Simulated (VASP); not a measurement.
## Si2W: relaxation of cell and atoms with LDA

Si2W:

```
CELL_PARAMETERS angstrom
4.55154 0.00000 0.00000
-2.27577 3.94175 0.00000
0.00000 0.00000 6.56701
ATOMIC_POSITIONS crystal
Si 0.83612 0.67224 0.50000
Si 0.16388 0.83612 0.83333
Si 0.67224 0.83612 0.16667
Si 0.16388 0.32776 0.50000
Si 0.83612 0.16388 0.83333
Si 0.32776 0.16388 0.16667
W 0.00000 0.50000 0.16667
W 0.50000 0.50000 0.83333
W 0.50000 0.00000 0.50000
```

| Item | Value |
| --- | --- |
| Program | VASP 6.6.1 |
| Task | relaxation of cell and atoms |
| Functional | LDA |
| Potentials or basis | VASP PAW LDA potentials, release 64 (Si, W_sv) |
| Cutoff | 600 eV |
| k mesh | 9 × 9 × 6 |
| Occupations | gaussian, width 0.01 eV |
| Spin | no spin polarisation |
| Dipole correction | no |
| Further INCAR settings | ALGO = Normal; EDIFF = 1e-06; IBRION = 2; EDIFFG = -0.005; NSW = 100; ISIF = 3 |

```yaml
Relaxed_volume: 13.13 Å³/atom
Relaxed_cell: a = 4.556 Å, b = 4.556 Å, c = 6.574 Å, α = 90.00°, β = 90.00°, γ = 120.00°
Space_group_after_relaxing_to_0.1_Å: P6_222 (No. 180)
Energy_gained_by_relaxing: 0.1 meV/atom
Ionic_steps: 3
Pressure_after_relaxing: 0.0 GPa
Largest_force_after_relaxing: 0.003 eV/Å
Band_gap_on_the_k_mesh: 0.12 eV (least direct gap 0.68 eV)
```

Forces on the atoms (eV/Å):
```
Si   0.000  0.003  0.000
Si  -0.003  0.002  0.000
Si   0.003  0.002  0.000
Si   0.000 -0.003  0.000
Si   0.003 -0.002  0.000
Si  -0.003 -0.002  0.000
W    0.000  0.000  0.000
W    0.000  0.000  0.000
W    0.000  0.000  0.000
```

Step by step:
| step | energy change (eV) | largest force (eV/Å) | pressure (GPa) | volume (Å³) |
| --- | --- | --- | --- | --- |
| 1 | 0.0000 | 0.0079 | 0.75 | 117.82 |
| 2 | 0.0021 | 0.0053 | -1.36 | 118.86 |
| 3 | -0.0008 | 0.0033 | -0.01 | 118.18 |

Final structure:
```yaml
crystal:
  lattice:
    - [4.55614, 0.00000, 0.00000]
    - [-2.27807, 3.94573, 0.00000]
    - [0.00000, 0.00000, 6.57385]
  atoms:
    - { symbol: Si, position: [0.83614, 0.67228, 0.50000] }
    - { symbol: Si, position: [0.16386, 0.83614, 0.83333] }
    - { symbol: Si, position: [0.67228, 0.83614, 0.16667] }
    - { symbol: Si, position: [0.16386, 0.32772, 0.50000] }
    - { symbol: Si, position: [0.83614, 0.16386, 0.83333] }
    - { symbol: Si, position: [0.32772, 0.16386, 0.16667] }
    - { symbol: W, position: [0.00000, 0.50000, 0.16667] }
    - { symbol: W, position: [0.50000, 0.50000, 0.83333] }
    - { symbol: W, position: [0.50000, 0.00000, 0.50000] }
```

Levels at points of the mesh, in eV from the valence-band top:
```tsv
k point	band 31	band 32	band 33	band 34	band 35	band 36
(0.00, 0.00, 0.00)	-2.99	-2.51	-0.95	2.34	2.34	2.40
(0.00, 0.00, 0.50)	-2.48	-0.74	-0.74	1.91	2.21	2.21
```

Wall time 3.9 min on 1 thread of Intel(R) Xeon(R) 6975P-C (Granite Rapids) (shared host), peak memory 0.35 GiB.

Caveat: spin-orbit coupling is left out, which moves the levels of the heavy elements. A k mesh can miss the band edges.
